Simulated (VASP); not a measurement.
Set up this calculation in VASP 6.6.1, as the native input.

```
Task                   : single point
Functional             : PBEsol
Potentials or basis    : VASP PAW PBE potentials, release 64 (Cs_sv, Cr_pv, Sn_d, I)
Cutoff                 : 520 eV
k mesh                 : 1 × 1 × 1, shifted
Occupations            : fermi-dirac, width 0.05 eV
Spin                   : collinear spin, ferromagnetic start
Dipole correction      : no
Further INCAR settings : LREAL = Auto; ALGO = Normal; EDIFF = 1e-06; NBANDS = 208; ISYM = 0
```

The structure of Cs7CrSn8I24 (a cell with a defect) lies in POSCAR:

```
Cs7CrSn8I24
1.0
   12.3144620000      0.0000000000      0.0000000000
    0.0000000000     12.3144620000      0.0000000000
    0.0000000000      0.0000000000     12.3144620000
Cs Cr Sn I
7 1 8 24
Direct
    0.9910670000      0.0010670000      0.0006630000
    0.9897600000      0.9876580000      0.5285120000
    0.9884130000      0.5019600000      0.9791030000
    0.9962720000      0.5131070000      0.5229450000
    0.4925660000      0.0098550000      0.9925020000
    0.5220210000      0.0095520000      0.5318800000
    0.5097800000      0.5145050000      0.9705880000
    0.3672850000      0.4290090000      0.2993920000
    0.2528990000      0.2309190000      0.2446320000
    0.2624390000      0.2632670000      0.7420610000
    0.2497030000      0.7466960000      0.2618680000
    0.2518100000      0.7595660000      0.7583330000
    0.7654190000      0.2490820000      0.2559670000
    0.7600030000      0.2544930000      0.7532750000
    0.7537990000      0.7478440000      0.2598380000
    0.7500190000      0.7531720000      0.7586890000
    0.2319480000      0.2293970000      0.9980540000
    0.3014920000      0.3065030000      0.4918480000
    0.2613170000      0.7778480000      0.0106670000
    0.2241180000      0.7425050000      0.5099180000
    0.7875390000      0.2543160000      0.0041380000
    0.7457900000      0.2369170000      0.5044530000
    0.7407880000      0.7421960000      0.0103010000
    0.7581480000      0.7632930000      0.5097210000
    0.0103310000      0.1911850000      0.2785860000
    0.0108880000      0.2576740000      0.7255940000
    0.9902200000      0.8007070000      0.2517700000
    0.0005550000      0.7596770000      0.7724250000
    0.5127060000      0.2890390000      0.2102610000
    0.5098750000      0.2502920000      0.7806880000
    0.4725810000      0.6301190000      0.2773230000
    0.5010200000      0.7660080000      0.7573160000
    0.3238970000      0.9939060000      0.2774770000
    0.2560350000      0.0115550000      0.7264000000
    0.1690260000      0.5057100000      0.2434590000
    0.2472510000      0.5101210000      0.7842190000
    0.7054640000      0.9988480000      0.2458870000
    0.7574140000      0.0037600000      0.7666600000
    0.8096060000      0.4984910000      0.2594950000
    0.7589900000      0.5038600000      0.7535550000
```

One way to write it, as run:

INCAR

```
SYSTEM = Cs7CrSn8I24
ALGO = Normal ; EDIFF = 1E-6
ENCUT = 520 ; GGA = PS
ISIF = 2 ; ISMEAR = -1
ISPIN = 2 ; ISYM = 0
LASPH = .TRUE. ; LCHARG = .TRUE.
LELF = .TRUE. ; LMAXMIX = 4
LORBIT = 11 ; LREAL = Auto
LUSENCCL = .FALSE. ; LVHAR = .TRUE.
LWAVE = .FALSE. ; MAGMOM = 0 0 0 0 0 0 0 1 0 0 0 0 0 0 0 0 0 0 0 0 0 0 0 0 0 0 0 0 0 0 0 0 0 0 0 0 0 0 0 0
NBANDS = 208 ; NELM = 150
PREC = Accurate ; SIGMA = 0.05
```

KPOINTS

```
Automatic mesh
0
Gamma
  1 1 1
  0.25 0.25 0.25
```

Potentials or basis: VASP PAW PBE potentials, release 64 (Cs_sv, Cr_pv, Sn_d, I).

Run with:

```sh
$ cat potpaw_PBE.64/Cs_sv/POTCAR potpaw_PBE.64/Cr_pv/POTCAR potpaw_PBE.64/Sn_d/POTCAR potpaw_PBE.64/I/POTCAR > POTCAR
$ mpirun -np 1 vasp_std > vasp.out
```

Results of the run:

```
Pressure                                              : -0.5 GPa
Largest force                                         : 0.043 eV/Å
Band gap on the k mesh                                : 0.70 eV
Net moment                                            : 5.00 μB per cell
Site moments                                          : Cs +0.00; Cr +3.95; Sn +0.10, +0.03, +0.02, +0.00, +0.01 (each value once); I +0.01, +0.00, -0.00, +0.03 (each value once) μB
Valence electrons inside the program's atomic spheres : Cs 6.55, 6.56 (each value once); Cr 10.56; Sn 12.06, 12.03, 12.02, 12.04, 12.05 (each value once); I 4.29, 4.28, 4.30 (each value once)
```

Caveat: the PAW data sets were made with another functional, which shifts forces and pressure a little; spin-orbit coupling is left out, which moves the levels of the heavy elements.

Wall time 9.6 min on 1 × NVIDIA H100 80GB with 1 thread of AMD EPYC 7R13 Processor (Zen 3), with other jobs on the host, peak memory 3.6 GiB.
